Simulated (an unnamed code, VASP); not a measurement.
# CdSeS4 in VASP and in the unnamed code

Contents of INCAR:

```
SYSTEM = CdSeS4
PREC = Accurate
ENCUT = 600
EDIFF = 1E-6
ISMEAR = 0
SIGMA = 0.1
LREAL = .FALSE.
LASPH = .TRUE.
NELM = 80
ALGO = Normal
ISIF = 3
LWAVE = .FALSE.
LCHARG = .FALSE.
GGA = PE
IBRION = 2
NSW = 90
EDIFFG = -0.04
```

The input KPOINTS:

```
regular mesh
0
G
  4 4 4
  0 0 0
```

Contents of POSCAR:

```
CdSeS4
1.0
    4.9739298200      0.0000000000      0.0000000000
    0.0000000000      4.9739298200      0.0000000000
    0.0000000000      0.0000000000      7.0980482700
Cd Se S
1 1 4
Direct
    0.5000000000      0.5000000000      0.5000000000
    0.0000000000      0.0000000000      0.0000000000
    0.5000000000      0.0000000000      0.7628759100
    0.0000000000      0.5000000000      0.2371240900
    0.5000000000      0.0000000000      0.2371240900
    0.0000000000      0.5000000000      0.7628759100
```

Input for the unnamed code:

```yaml
crystal:
  lattice:
    - [4.97392982, 0.0, 0.0]
    - [0.0, 4.97392982, 0.0]
    - [0.0, 0.0, 7.09804827]
  atoms:
    - { symbol: Cd, position: [0.5, 0.5, 0.5] }
    - { symbol: Se, position: [0.0, 0.0, 0.0] }
    - { symbol: S, position: [0.5, 0.0, 0.76287591] }
    - { symbol: S, position: [0.0, 0.5, 0.23712409] }
    - { symbol: S, position: [0.5, 0.0, 0.23712409] }
    - { symbol: S, position: [0.0, 0.5, 0.76287591] }
basis:
  ecutwfc: 420
kpoints:
  mp_grid: { grid: [4, 4, 4] }
hamiltonian:
  xc: pbe
scf:
  occupations: { method: gaussian, width: 0.1 }
  lower_state_search: "off"
output:
  forces: true
  stress: true
  eigenvalues: true
relax:
  adjacent_minimum: "off"
  f_tol: 0.04
  max_steps: 70
  cell: { stress_tol: 0.4 }
```

Change from the starting cell: species swapped into the Na4TeSe type (P4/mmm, No. 123).

Alike in both runs: task relaxation of cell and atoms; functional PBE; k mesh 4 × 4 × 4; occupations gaussian, width 0.1 eV; no spin polarisation.

|  | VASP | unnamed code |
| --- | --- | --- |
| version | VASP 6.6.1 | unnamed code |
| potentials or method | VASP PAW PBE potentials, release 64 (Cd, Se, S), cutoff 600 eV | scalar-relativistic, plane waves, PAW |
| valence electrons in the cell | 42 | 60 |

The unnamed code gave:

| Property | Result |
| --- | --- |
| gap on the k mesh at the Fermi level, each at its own relaxed structure (eV) | none |
| relaxed volume (Å³/atom) | 21.36 |
| relaxed length of the cell vector where the two differ most in proportion (Å) | 5.034 |

Question: Estimate VASP's values.

Answer: gap on the k mesh at the Fermi level, each at its own relaxed structure (eV): none; relaxed volume (Å³/atom): 21.46; relaxed length of the cell vector where the two differ most in proportion (Å): 5.044.

A gap of «none» marks a metal or a gap that the smearing closes. VASP's potentials hold 42 valence electrons a cell and the unnamed code's 60, so a difference there can come from the potentials and not from the codes.

Noted on VASP's run: the volume moved by over 15 %.

Cost of the runs:

- unnamed code: 96 s of wall time on 1 thread of an Arm Neoverse V2, started by `dft run input.yaml --threads 1 --pin off --max-ram 2560MiB --backend cpu --events-out ev --progress --plain --runs-dir out`.

Each time is that of a single run on a host shared with other jobs, which can slow it. The unnamed code's time covers its whole relaxation, of 15 steps. The unnamed code was a development build.
